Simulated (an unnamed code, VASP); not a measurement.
Two plane-wave programs on MgCu14

```
Cu Mg
1.0
     3.84907    2.22226    0.00000
    -3.84907    2.22226    0.00000
     0.00000    0.00000   20.38070
Cu Mg
14 1
Direct
  0.99920 0.00000 0.29229
  0.33414 0.66747 0.29229
  0.66667 0.33253 0.29229
  0.32718 0.00000 0.39402
  0.66667 0.66051 0.39402
  0.00615 0.33949 0.39402
  0.00000 0.66667 0.50000
  0.33333 0.33333 0.50000
  0.00615 0.00000 0.60598
  0.32718 0.66051 0.60598
  0.66667 0.33949 0.60598
  0.33414 0.00000 0.70771
  0.66667 0.66747 0.70771
  0.99920 0.33253 0.70771
  0.66667 0.00000 0.50000
```

Alike in both runs: functional PBE; k mesh 9 × 9 × 1; occupations methfessel-paxton of order 1, width 0.1 eV; no spin polarisation.

The unnamed code relaxed the structure, and its values are those at the end. VASP's run is a single point on that final structure, the one shown.

|  | VASP | unnamed code |
| --- | --- | --- |
| version | VASP 6.6.1 | unnamed code |
| potentials or method | VASP PAW PBE potentials, release 64 (Cu, Mg) | scalar-relativistic, plane waves, PAW |
| plane-wave cutoff (eV) | 520 | 420 |
| valence electrons in the cell | 156 | 276 |

The unnamed code gave:

| Quantity | Value |
| --- | --- |
| gap on the k mesh at the Fermi level (eV) | none |
| rms of the force components (eV/Å) | 0.001 |

Problem. Estimate VASP's values.

Solution. gap on the k mesh at the Fermi level (eV): none; rms of the force components (eV/Å): 0.008.

A gap of «none» marks a metal or a gap that the smearing closes. With one functional, cell and mesh, what is left measures potentials, basis and numerics. VASP's potentials hold 156 valence electrons a cell and the unnamed code's 276, so a difference there can come from the potentials and not from the codes. The unnamed code's warnings: vacuum density over bound, xc potential rough in thin density.

Time and hardware:

- unnamed code: 86 s of wall time on 4 threads of an Intel Xeon Platinum 8375C (Ice Lake), started by `dft run input.yaml --threads 4 --pin off --max-ram 10240MiB --backend cpu --events-out ev --progress --plain --runs-dir out`.

Each run was timed once on a shared host, so it is rough. The unnamed code's time covers its whole relaxation, of 3 steps. The unnamed code was a development build. These times show the scale of the cost.
